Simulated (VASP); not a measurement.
# GaP (Cmcm) in VASP: a series of runs

Runs on GaP. Level: r2SCAN. Tasks: single point.

Everything below comes from runs of VASP 6.6.1. Logs are shortened: lines on timing, memory, paths and dates and some standing lists are left out, and cuts for length are marked.

**1. The cell of the first run**

It takes space group Cmcm (No. 63, orthorhombic). Conventional cell: a = 3.503 Å, b = 12.466 Å, c = 3.462 Å, α = 90.00°, β = 90.00°, γ = 90.00°. Within 3.3 Å of Ga (site symmetry m2m) lie 5 P at 2.52 Å and 4 Ga at 3.17 Å. P (site symmetry m2m) has 5 Ga at 2.52 Å within 3.3 Å.

**2. Single point, r2SCAN**

Input file POSCAR:

```
GaP
1.0
    1.7515525450     -6.2327748436      0.0000000000
    1.7515525450      6.2327748436      0.0000000000
    0.0000000000      0.0000000000      3.4616574280
Ga P
2 2
Direct
    0.8298704480      0.1701295520      0.7500000000
    0.1701295520      0.8298704480      0.2500000000
    0.6275407587      0.3724592413      0.7500000000
    0.3724592413      0.6275407587      0.2500000000
```

Input file INCAR.step1:

```
PREC = Accurate
ENCUT = 520
ISMEAR = 0
SIGMA = 0.1
LREAL = False
LASPH = True
NELM = 80
NBANDS = 26
GGA = PE
ALGO = Normal
EDIFF = 1E-4
LWAVE = True
LCHARG = False
```

Input file INCAR.step2:

```
PREC = Accurate
ENCUT = 520
EDIFF = 1E-7
ISMEAR = 0
SIGMA = 0.1
LREAL = False
LASPH = True
NELM = 80
ALGO = Normal
ISIF = 2
LWAVE = False
LCHARG = False
METAGGA = R2SCAN
LMIXTAU = True
NBANDS = 26
ISTART = 1
```

Input file KPOINTS:

```
regular mesh
0
Gamma
  6 6 4
```

Potentials or basis: VASP PAW PBE potentials, release 64 (Ga_d, P).

Run with:

```
$ cat potpaw_PBE.64/Ga_d/POTCAR potpaw_PBE.64/P/POTCAR > POTCAR
$ cp INCAR.step1 INCAR
$ mpirun -np 1 vasp_std > vasp.out
$ cp INCAR.step2 INCAR
$ mpirun -np 1 vasp_std > vasp.out
```

OUTCAR:

```text
PREC = Accurate
   ENCUT = 520
   EDIFF = 1E-7
   ISMEAR = 0
   LREAL = False
   LASPH = True
   NELM = 80
   ISIF = 2
   METAGGA = R2SCAN
   ISTART = 1

 ion  position               nearest neighbor table
   1  0.830  0.170  0.750-   4 2.52   4 2.52   4 2.52   4 2.52   3 2.52
   2  0.170  0.830  0.250-   3 2.52   3 2.52   3 2.52   3 2.52   4 2.52
   3  0.628  0.372  0.750-   2 2.52   2 2.52   2 2.52   2 2.52   1 2.52
   4  0.372  0.628  0.250-   1 2.52   1 2.52   1 2.52   1 2.52   2 2.52

  LATTYP: Found a base centered orthorhombic cell.
 ALAT       =     3.5031050900
 B/A-ratio  =     3.5584286988
 C/A-ratio  =     0.9881683076

  Lattice vectors:

 A1 = (   1.7515525450,  -6.2327748436,   0.0000000000)
 A2 = (   1.7515525450,   6.2327748436,   0.0000000000)
 A3 = (   0.0000000000,   0.0000000000,   3.4616574280)

Analysis of symmetry for initial positions (statically):
=====================================================================
 Subroutine PRICEL returns:
 Original cell was already a primitive cell.

 Routine SETGRP: Setting up the symmetry group for a
 base centered orthorhombic supercell.

 Subroutine GETGRP returns: Found  8 space group operations
 (whereof  4 operations were pure point group operations)
 out of a pool of  8 trial point group operations.

The static configuration has the point symmetry C_2h.
 The point group associated with its full space group is D_2h.

Analysis of symmetry for dynamics (positions and initial velocities):
=====================================================================
 Subroutine PRICEL returns:
 Original cell was already a primitive cell.

 Routine SETGRP: Setting up the symmetry group for a
 base centered orthorhombic supercell.

 Subroutine GETGRP returns: Found  8 space group operations
 (whereof  4 operations were pure point group operations)
 out of a pool of  8 trial point group operations.

The dynamic configuration has the point symmetry C_2h.
 The point group associated with its full space group is D_2h.

 Subroutine INISYM returns: Found  8 space group operations
 (whereof  4 operations are pure point group operations),
 and found     1 'primitive' translations

----------------------------------------------------------------------------------------

                                     Primitive cell

  volume of cell :      75.5821

[... 85 lines left out ...]
   ICHARG =      0    charge: 1-file 2-atom 10-const
   ISPIN  =      1    spin polarized calculation?
   LNONCOLLINEAR =      F non collinear calculations
   LSORBIT =      F    spin-orbit coupling
   LASPH  =      T    aspherical Exc in radial PAW
   ENCUT  =  520.0 eV  38.22 Ry    6.18 a.u.  12.04 12.04  6.44*2*pi/ulx,y,z
   NELM   =     80;   NELMIN=  2; NELMDL=  0     # of ELM steps
   EDIFF  = 0.1E-06   stopping-criterion for ELM
   LREAL  =      F    real-space projection
   EDIFFG = 0.1E-05   stopping-criterion for IOM
   NSW    =      0    number of steps for IOM
   IBRION =     -1    ionic relax: 0-MD 1-quasi-New 2-CG
   NFREE  =      0    steps in history (QN), initial steepest desc. (CG)
   ISIF   =      2    stress and relaxation
   ISYM   =      2    0-nonsym 1-usesym 2-fastsym
   POTIM  = 0.5000    time-step for ionic-motion
   TEBEG  =    0.0;   TEEND  =   0.0 temperature during run
   PSTRESS=    0.0 pullay stress
   NELECT =      36.0000    total number of electrons
   NUPDOWN=      -1.0000    fix difference up-down
   EMIN   =  10.00;   EMAX   =-10.00  energy-range for DOS
   EFERMI =   0.00;   METHOD = LEGACY
   ISMEAR =     0;   SIGMA  =   0.10  broadening in eV -4-tet -1-fermi 0-gaus
   EFERMI_NEDOS =   21; number of points for ismear=-14 and -15
   IALGO  =     38    algorithm
   IMIX   =      4    mixing-type and parameters
     AMIX     =   0.40;   BMIX     =  1.00
     AMIX_MAG =   1.60;   BMIX_MAG =  1.00
  volume/ion in A,a.u.               =      18.90       127.51
  Fermi-wavevector in a.u.,A,eV,Ry     =   1.278506  2.416026 22.239778  1.634578
  Thomas-Fermi vector in A             =   2.411045
   LORBIT       =      0    0 simple, 1 ext, 2 COOP (PROOUT), +10 PAW based schemes
   METAGGA = R2SCAN    functional components
   LHFCALC =     F    Hartree Fock is set to
   AEXX    =    0.0000 exact exchange contribution
   IVDW    =     0    specifies the selected vdW correction
   LEPSILON=     F    determine dielectric tensor
   LRPA    =     F    only Hartree local field effects (RPA)
 non-spin polarized calculation
 Gauss-broadening in eV      SIGMA  =   0.10
  energy-cutoff  :      520.00
  volume of cell :       75.58
 maximum number of plane-waves:      2057
   NGX = 25   NGY = 25   NGZ = 13

 number of electron      35.9999995 magnetization

 Free energy of the ion-electron system (eV)
  ---------------------------------------------------
  ext. energy  EPLUGINS =         0.00000000
  ---------------------------------------------------
  free energy    TOTEN  =       -40.41573396 eV

  energy without entropy =      -40.40988022  energy(sigma->0) =      -40.41280709

 E-fermi :   5.3750     XC(G=0): -11.0532

 val. band max:        5.3480909658   @ k =  -0.3333   0.3333   0.2500
 cond. band min:       5.4112017242   @ k =   0.5000   0.5000   0.2500
 fundamental gap:      0.0631107584
 Fermi energy:         5.3750283915

 k-point     1 :       0.0000    0.0000    0.0000
  band No.  band energies     occupation
      1     -10.3122      2.00000
      2     -10.1252      2.00000
      3     -10.1014      2.00000
      4     -10.0575      2.00000
      5     -10.0575      2.00000
      6     -10.0563      2.00000
[... 685 lines left out ...]
     25      11.5255      0.00000
     26      14.0457      0.00000

 [... further k-points ...]
[... 5 lines left out ...]
  --------------------------------------------------------------------------------------
  -------------------------------------------------------------------------------------
  Total       -0.1149136     -0.0371678     -0.1203649      0.0000000     -0.0000000      0.0000000
  in kB       -2.4359211     -0.7878776     -2.5514771      0.0000000     -0.0000000      0.0000000
  external PRESSURE =      -1.9250919 kB  Pullay stress =       0.0000000 kB

 VOLUME and BASIS-vectors are now :
 -----------------------------------------------------------------------------
  energy-cutoff  :      520.00
  volume of cell :       75.58
      direct lattice vectors                 reciprocal lattice vectors
     1.751552545 -6.232774844  0.000000000     0.285461034 -0.080221091  0.000000000
     1.751552545  6.232774844  0.000000000     0.285461034  0.080221091  0.000000000
     0.000000000  0.000000000  3.461657428     0.000000000  0.000000000  0.288878961

 POSITION                                       TOTAL-FORCE (eV/Angst)
 -----------------------------------------------------------------------------------
      1.75155     -4.11202      2.59624         0.000000     -0.011508     -0.000000
      1.75155      4.11202      0.86541         0.000000      0.011508      0.000000
      1.75155     -1.58987      2.59624         0.000000     -0.019684     -0.000000
      1.75155      1.58987      0.86541         0.000000      0.019684     -0.000000
 -----------------------------------------------------------------------------------
    total drift:                                0.000000      0.000000     -0.000000

  FREE ENERGIE OF THE ION-ELECTRON SYSTEM (eV)
  ---------------------------------------------------
  free  energy   TOTEN  =       -40.4157339559 eV

  energy  without entropy=      -40.4098802216  energy(sigma->0) =      -40.41280709
```

OSZICAR.step1:

```text
N       E                     dE             d eps       ncg     rms          rms(c)
DAV:   1     0.247394635969E+03    0.24739E+03   -0.17134E+04  2062   0.210E+03
DAV:   2     0.129028189319E+02   -0.23449E+03   -0.22577E+03  2164   0.448E+02
DAV:   3    -0.155735200303E+02   -0.28476E+02   -0.27817E+02  2550   0.123E+02
DAV:   4    -0.165562069709E+02   -0.98269E+00   -0.97663E+00  2358   0.228E+01
DAV:   5    -0.165840334821E+02   -0.27827E-01   -0.27796E-01  2666   0.364E+00    0.562E+00
DAV:   6    -0.161702270718E+02    0.41381E+00   -0.73418E-01  2786   0.125E+01    0.319E+00
DAV:   7    -0.161456536226E+02    0.24573E-01   -0.28274E-01  2466   0.283E+00    0.126E+00
DAV:   8    -0.161463755438E+02   -0.72192E-03   -0.46040E-02  2478   0.253E+00    0.242E-01
DAV:   9    -0.161459475800E+02    0.42796E-03   -0.50659E-03  2566   0.113E+00    0.973E-02
DAV:  10    -0.161460254120E+02   -0.77832E-04   -0.68288E-04  2364   0.218E-01
   1 F= -.16146025E+02 E0= -.16142095E+02  d E =-.786032E-02
```

It took 11 min on 1 thread of AMD EPYC 7R43 (Zen 3), shared host; peak memory 0.25 GiB.

Results:

* Free energy: -40.4157 eV
* Pressure: -0.2 GPa
* Largest force: 0.020 eV/Å
* Band gap on the k mesh: zero (bands 18 and 19 overlap by 1.50 eV)

Forces in eV/Å, atoms in the order of the input:
```
Ga   0.000 -0.012  0.000
Ga   0.000  0.012  0.000
P    0.000 -0.020  0.000
P    0.000  0.020  0.000
```

Stress tensor (GPa, compression positive):
```
-0.24  0.00  0.00
 0.00 -0.08  0.00
 0.00  0.00 -0.26
```

Caveat: the k points lie up to 0.45 Å⁻¹ apart, too coarse for converged energies and pressures of a metal; the PAW data sets were made with another functional, which shifts forces and pressure a little.

**3. Single point, r2SCAN**

This run uses another cell than the first one, of 18.47 Å³/atom.

Input file POSCAR:

```
GaP
1.0
    1.7508119981     -6.0419734940      0.0000000000
    1.7508119981      6.0419734940      0.0000000000
    0.0000000000      0.0000000000      3.4917890393
Ga P
2 2
Direct
    0.8350587427      0.1649412573      0.2500000000
    0.1649412573      0.8350587427      0.7500000000
    0.6277135070      0.3722864930      0.2500000000
    0.3722864930      0.6277135070      0.7500000000
```

Input file INCAR.step1:

```
ALGO = Normal
EDIFF = 1E-4
ENCUT = 520
GGA = PE
ISMEAR = 0
LASPH = T
LCHARG = F
LREAL = F
LWAVE = T
NBANDS = 26
NELM = 100
PREC = Accurate
SIGMA = 0.1
```

Input file INCAR.step2:

```
ALGO = Normal
EDIFF = 1E-6
ENCUT = 520
ISIF = 2
ISMEAR = 0
ISTART = 1
LASPH = T
LCHARG = F
LMIXTAU = T
LREAL = F
LWAVE = F
METAGGA = R2SCAN
NBANDS = 26
NELM = 100
PREC = Accurate
SIGMA = 0.1
```

Input file KPOINTS:

```
k-points
0
Gamma
  6 6 6
```

Potentials or basis: VASP PAW PBE potentials, release 64 (Ga_d, P).

Run with:

```
$ cat potpaw_PBE.64/Ga_d/POTCAR potpaw_PBE.64/P/POTCAR > POTCAR
$ cp INCAR.step1 INCAR
$ mpirun -np 1 vasp_std > vasp.out
$ cp INCAR.step2 INCAR
$ mpirun -np 1 vasp_std > vasp.out
```

Wall time 11 min (1 thread of AMD EPYC 7R43 (Zen 3), shared host); peak memory 0.27 GiB.

Results (log left out):

| Item | Value |
| --- | --- |
| Free energy | -40.5980 eV |
| Pressure | -0.1 GPa |
| Largest force | 0.014 eV/Å |
| Band gap on the k mesh | zero (bands 18 and 19 overlap by 1.50 eV) |

Forces in eV/Å, atoms in the order of the input:
```
Ga   0.000 -0.006  0.000
Ga   0.000  0.006  0.000
P    0.000 -0.014  0.000
P    0.000  0.014  0.000
```

Stress tensor (GPa, compression positive):
```
-0.21  0.00  0.00
 0.00 -0.04  0.00
 0.00  0.00 -0.08
```

Levels at points of the mesh, in eV from the Fermi level:
```csv
k point,band 14,band 15,band 16,band 17,band 18,band 19,band 20,band 21,band 22,band 23
"(0.00, 0.00, 0.00)",-2.08,-1.89,-1.42,-0.72,-0.25,1.34,1.47,4.68,5.79,6.64
"(0.50, 0.00, 0.00)",-7.22,-2.55,-1.55,0.43,0.77,3.70,3.95,4.10,4.24,4.41
"(0.50, 0.50, 0.00)",-2.14,-2.12,-1.83,-0.69,-0.62,-0.33,1.71,4.57,5.94,6.21
"(0.00, 0.00, 0.50)",-6.98,-2.83,-2.83,0.60,0.60,4.12,4.12,4.14,4.14,5.93
"(0.50, 0.00, 0.50)",-5.73,-4.24,-4.24,-3.95,-3.95,-0.34,-0.34,4.11,4.11,7.08
"(0.50, 0.50, 0.50)",-7.55,-1.17,-1.17,0.52,0.52,2.76,2.76,3.98,3.98,4.45
```

Caveat: the PAW data sets were made with another functional, which shifts forces and pressure a little.

**4. Single point, r2SCAN**

This run uses another cell than the first one, of 20.09 Å³/atom.

Input file POSCAR:

```
GaP
1.0
    1.9717656406     -5.2025302881      0.0000000000
    1.9717656406      5.2025302881      0.0000000000
    0.0000000000      0.0000000000      3.9168857995
Ga P
2 2
Direct
    0.8540000000      0.1460000000      0.7500000000
    0.1460000000      0.8540000000      0.2500000000
    0.5500000000      0.4500000000      0.7500000000
    0.4500000000      0.5500000000      0.2500000000
```

Input file INCAR.step1:

```
  PREC = Accurate
  ENCUT = 520
  ISMEAR = 0
  SIGMA = 0.1
  LREAL = F
  LASPH = T
  NELM = 60
  NBANDS = 26
  GGA = PE
  ALGO = Normal
  EDIFF = 1E-4
  LWAVE = T
  LCHARG = F
```

Input file INCAR.step2:

```
  PREC = Accurate
  ENCUT = 520
  EDIFF = 1E-7
  ISMEAR = 0
  SIGMA = 0.1
  LREAL = F
  LASPH = T
  NELM = 60
  ALGO = Normal
  ISIF = 2
  LWAVE = F
  LCHARG = F
  METAGGA = R2SCAN
  LMIXTAU = T
  NBANDS = 26
  ISTART = 1
```

Input file KPOINTS:

```
Automatic mesh
0
Gamma
  6 6 6
```

Run with:

```
$ cat potpaw_PBE.64/Ga_d/POTCAR potpaw_PBE.64/P/POTCAR > POTCAR
$ cp INCAR.step1 INCAR
$ mpirun -np 1 vasp_std > vasp.out
$ cp INCAR.step2 INCAR
$ mpirun -np 1 vasp_std > vasp.out
```

It took 10 min on 1 thread of AMD EPYC 7R43 (Zen 3), shared host; peak memory 0.24 GiB.

The run converged. Its results:

```
Free energy            : -39.1744 eV
Pressure               : 1.2 GPa
Largest force          : 0.544 eV/Å
Band gap on the k mesh : zero (bands 18 and 19 overlap by 1.50 eV)
```

Forces on the atoms (eV/Å):
```
Ga   0.000 -0.039  0.000
Ga   0.000  0.039  0.000
P    0.000 -0.544  0.000
P    0.000  0.544  0.000
```

Stress tensor (GPa, compression positive):
```
-1.45  0.00  0.00
 0.00  1.06  0.00
 0.00  0.00  3.83
```

Levels at points of the mesh, in eV from the Fermi level:
```csv
k point,band 14,band 15,band 16,band 17,band 18,band 19,band 20,band 21,band 22,band 23
"(0.00, 0.00, 0.00)",-5.98,-4.49,-3.99,-1.10,0.30,0.44,1.98,2.24,3.33,3.97
"(0.50, 0.00, 0.00)",-5.54,-5.51,-2.95,-1.14,-0.77,0.79,1.90,3.06,3.46,4.32
"(0.50, 0.50, 0.00)",-4.70,-4.24,-3.36,-0.99,-0.15,0.72,1.58,3.15,4.30,4.83
"(0.00, 0.00, 0.50)",-5.08,-3.93,-3.93,-1.70,-1.70,2.08,2.08,3.35,3.35,3.64
"(0.50, 0.00, 0.50)",-6.22,-4.33,-4.33,-2.76,-2.76,1.83,1.83,2.47,2.47,6.36
"(0.50, 0.50, 0.50)",-6.89,-1.89,-1.89,-0.97,-0.97,1.75,1.75,4.41,4.41,4.66
```

Caveat: the stress differs along the axes, from -1 to 4 GPa; the PAW data sets were made with another functional, which shifts forces and pressure a little.

[end of part 1 of 2]

The gap in the log of VASP goes by the Fermi energy; the results here count the filled bands.